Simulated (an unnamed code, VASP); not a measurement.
# P: VASP beside the unnamed code

```
CELL_PARAMETERS angstrom
0.00000 2.91711 2.91711
2.91711 0.00000 2.91711
2.91711 2.91711 0.00000
ATOMIC_POSITIONS crystal
P 0.25000 0.25000 0.25000
P 0.75000 0.75000 0.75000
P 0.50000 0.50000 0.50000
```

Alike in both runs: functional PBE; k mesh 6 × 6 × 6; occupations gaussian, width 0.1 eV; no spin polarisation.

The unnamed code relaxed the structure, and its values are those at the end. VASP's run is a single point on that final structure, the one shown.

|  | VASP | unnamed code |
| --- | --- | --- |
| version | VASP 6.6.1 | unnamed code |
| potentials or method | VASP PAW PBE potentials, release 64 (P) | scalar-relativistic, plane waves, PAW |
| plane-wave cutoff (eV) | 500 | 420 |
| valence electrons in the cell | 15 | 15 |

VASP gave:

| Property | Result |
| --- | --- |
| gap on the k mesh at the Fermi level (eV) | none |
| pressure (GPa) | 0.2 |

Question: Estimate the unnamed code's values.

Answer: gap on the k mesh at the Fermi level (eV): none; pressure (GPa): 0.3.

A gap of «none» marks a metal or a gap that the smearing closes.

How long it took:

- unnamed code: 6.4 s of wall time on 1 thread of an Intel Xeon at 2.5 GHz (Skylake/Cascade Lake), started by `dft run input.yaml --threads 1 --pin off --max-ram 2560MiB --backend cpu --events-out ev --progress --plain --runs-dir out`.

Each time is that of a single run on a host shared with other jobs, which can slow it. The unnamed code's time covers its whole relaxation, of 4 steps. The unnamed code was a development build.
